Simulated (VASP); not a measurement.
Here is a VASP 6.6.1 calculation.

Contents of POSCAR:

```
H3CN
1.0
    7.6630940000      0.0000000000      0.0000000000
    0.0000000000      7.6630940000      0.0000000000
    0.0000000000      0.0000000000      7.6630940000
N C H
6 6 18
Direct
    0.3467528912      0.4501445500      1.1493138411
    0.4371602384      0.4377866173      1.0380271989
    0.6578413367      0.8973920978      0.7447514020
    0.5905056104      0.8286209200      0.6366227532
    0.7208315597      0.2174578571      0.2864508774
    0.7826995206      0.2110244243      0.4119484897
    0.1824197902      0.5340532166      0.6469710537
   -0.0046978414      0.5398472210      0.7384354153
    0.8292733979      0.6166047291      0.2418996818
    0.8996235724      0.7907249996      0.2120292404
    0.3508374033      0.9498382768      0.2512301167
    0.3159037329      0.9630574804      0.0549125458
    0.2304682678      0.4018481308      0.6082008129
    0.1675563421      0.5889918615      0.5139568952
    0.2841933036      0.5903490157      0.7282045607
   -0.0142370693      0.6777288651      0.7574355737
   -0.1017213152      0.4900501025      0.6509511693
    0.0087432048      0.4846606345      0.8690484548
    0.8077416250      0.5539407451      0.1184117016
    0.9273408365      0.5426006780      0.3108274543
    0.7102875157      0.6282057874      0.3188137846
    0.9215076835      0.8596919208      0.3433208571
    1.0125283600      0.7808986814      0.1313960132
    0.8063844708      0.8759386222      0.1364070439
    0.3333248946      1.0761188627      0.3159037329
    0.2403598338      0.8749729548      0.3205493760
    0.4716371742      0.8948213346      0.2878602298
    0.3228199993      0.8375859672     -0.0105570935
    0.1878745060      1.0257345140      0.0287090306
    0.4032444336      1.0440952440     -0.0183607300
```

Contents of INCAR.step1:

```
PREC = Accurate ; ENCUT = 580
ISMEAR = -1 ; SIGMA = 0.05
LREAL = False ; LASPH = True
NELM = 120 ; NBANDS = 57
GGA = PE ; ALGO = Normal
EDIFF = 1E-5 ; LWAVE = True
LCHARG = False ; GGA_COMPAT = False
```

The input INCAR.step2:

```
PREC = Accurate ; ENCUT = 580
EDIFF = 1E-6 ; ISMEAR = -1
SIGMA = 0.05 ; LREAL = False
LASPH = True ; NELM = 120
ALGO = Normal ; ISIF = 2
LWAVE = False ; LCHARG = False
METAGGA = R2SCAN ; LMIXTAU = True
NBANDS = 57 ; ISTART = 1
GGA_COMPAT = False
```

Contents of KPOINTS:

```
regular mesh
0
Gamma
  1 1 1
```

Potentials or basis: VASP PAW PBE potentials, release 64 (N, C, H).

Launch:

```bash
$ cat potpaw_PBE.64/N/POTCAR potpaw_PBE.64/C/POTCAR potpaw_PBE.64/H/POTCAR > POTCAR
$ cp INCAR.step1 INCAR
$ mpirun -np 1 vasp_gam > vasp.out
$ cp INCAR.step2 INCAR
$ mpirun -np 1 vasp_gam > vasp.out
```

Task: Estimate the pressure.

Result: 0.8 GPa.

Task: Estimate the largest force.

Result: 6.000 eV/Å.

Forces in eV/Å, atoms in the order of the input:
```
N   -0.357  0.039  0.445
N    0.328 -0.026 -0.438
N   -0.200 -0.213 -0.340
N    0.237  0.213  0.341
N   -2.659  0.223 -5.374
N    2.647 -0.294  5.363
C   -1.073 -1.552 -1.003
C    3.229  0.280 -0.237
C   -0.494 -0.635  0.491
C   -0.801  2.940  0.564
C   -2.890  0.184  0.503
C   -0.795  0.216  0.204
H   -0.445  0.244  0.741
H    0.385  0.625  0.706
H   -0.054  0.426 -0.241
H   -0.879  0.807  0.146
H   -0.568 -0.360  0.131
H   -0.565 -0.462 -0.233
H   -0.453 -0.521 -0.382
H    0.023 -0.532  0.383
H   -0.153 -0.549 -0.004
H    0.224 -0.544 -1.517
H    1.033  0.335 -0.095
H    0.516 -0.517  0.557
H    0.470  0.211 -0.216
H    1.328  0.320 -0.967
H    1.094 -0.483  0.170
H   -0.284 -0.311  0.024
H    0.274 -0.576  0.208
H    0.882  0.513  0.070
```

Caveat: the k points lie up to 0.82 Å⁻¹ apart, too coarse for converged energies, forces and pressures; the standard files for N, O and F lose accuracy on very short bonds; the atoms stand as in a frame of molecular dynamics; the PAW data sets were made with another functional, which shifts forces and pressure a little.

The r2SCAN single point behind this (30 atoms in its input) needed 11 min of wall time on one MPI rank of Intel Xeon 8259CL. The host was shared, so the time is rough.
